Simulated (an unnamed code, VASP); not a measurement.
## One calculation of TaAs, two programs

```
Ta As
1.0
    -1.72181    1.72181    5.86794
     1.72181   -1.72181    5.86794
     1.72181    1.72181   -5.86794
Ta As
2 2
Cartesian
  0.0000 0.0000 5.8676
  1.7218 0.0000 2.9336
  0.0000 0.0000 0.9698
  0.0000 1.7218 3.9037
```

Alike in both runs: task relaxation of cell and atoms; functional PBEsol; k mesh 11 × 11 × 11; occupations fermi-dirac, width 0.05 eV; no spin polarisation.

|  | VASP | unnamed code |
| --- | --- | --- |
| version | VASP 6.6.1 | unnamed code |
| potentials or method | VASP PAW PBE potentials, release 64 (Ta_pv, As) | unnamed-code PAW |
| plane-wave cutoff (eV) | 600 | 420 |
| valence electrons in the cell | 32 | 56 |

```tsv
	VASP	unnamed code	unnamed code less VASP
gap on the k mesh at the Fermi level, each at its own relaxed structure (eV)	none	none	-
relaxed volume (Å³/atom)	17.09	17.02	-0.064
relaxed length of the cell vector where the two differ most in proportion (Å)	6.286	6.279	-0.0070
```

VASP's potentials were made for PBE, not for PBEsol. A gap of «none» marks a metal or a gap that the smearing closes. VASP's potentials hold 32 valence electrons a cell and the unnamed code's 56, so a difference there can come from the potentials and not from the codes.

Neither program's run includes spin-orbit coupling. Noted on the unnamed code's run: the plane-wave basis is chosen anew once the cell has moved, so the energies of steps on either side of that aren't comparable.

Run times:

|  | VASP | unnamed code |
| --- | --- | --- |
| wall time | not given | 68 s |
| run on | 1 core | 2 threads |
| processor | AMD EPYC 7R13 (Zen 3) | Arm Neoverse V2 |
| launch command | `mpirun -np 1 vasp_std > vasp.out` | `dft run input.yaml --threads 2 --pin off --max-ram 5632MiB --backend cpu --events-out ev --progress --plain --runs-dir out` |

Each time is that of a single run on a host shared with other jobs, which can slow it. The unnamed code's time covers its whole relaxation, of 5 steps. The unnamed code was a development build. These times show the scale of the cost.
